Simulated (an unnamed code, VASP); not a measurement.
Two plane-wave programs on GaSb

```
CELL_PARAMETERS angstrom
-1.57521 2.43834 2.72892
1.57521 -2.43834 2.72892
1.57521 2.43834 -2.72892
ATOMIC_POSITIONS crystal
Ga 0.00000 0.00000 0.00000
Sb 0.50000 0.50000 0.00000
```

Change from the starting cell: volume 20.963 Å^3 an atom, stretch along a over the lengths across it, relative to the relaxed cell 1.0271.

Alike in both runs: task single point; functional LDA; k mesh 18 × 18 × 18; occupations gaussian, width 0.15 eV; no spin polarisation.

|  | VASP | unnamed code |
| --- | --- | --- |
| version | VASP 6.6.1 | unnamed code |
| potentials or method | VASP PAW LDA potentials, release 64 (Ga_d, Sb) | scalar-relativistic, plane waves, PAW |
| plane-wave cutoff (eV) | 520 | 420 |
| valence electrons in the cell | 18 | 28 |

```csv
,VASP,unnamed code,unnamed code less VASP
gap on the k mesh at the Fermi level (eV),none,none,-
pressure (GPa),4.5,4.2,-0.21
"traceless stress, the component that is largest in VASP (GPa)",1.55,1.53,-0.012
```

The unnamed code warns that its potentials were made for another functional, while VASP's fit it. LDA's correlation is that of Perdew and Zunger in VASP and of Perdew and Wang (1992) in the unnamed code. A gap of «none» marks a metal or a gap that the smearing closes. VASP's potentials hold 18 valence electrons a cell and the unnamed code's 28, so a difference there can come from the potentials and not from the codes.

Neither program's run includes spin-orbit coupling.

Run times:

|  | VASP | unnamed code |
| --- | --- | --- |
| wall time | not given | 33 s |
| run on | 1 core | 2 threads |
| processor | Intel Xeon Platinum 8488C (Sapphire Rapids) | Arm Neoverse N1 |
| launch command | `mpirun -np 1 vasp_std > vasp.out` | `dft run input.yaml --threads 2 --pin off --max-ram 4096MiB --backend cpu --events-out ev --progress --plain --runs-dir out` |

Each run was timed once on a host shared with other jobs, which can slow it. A run may also have computed things that aren't shown. The unnamed code was a development build.
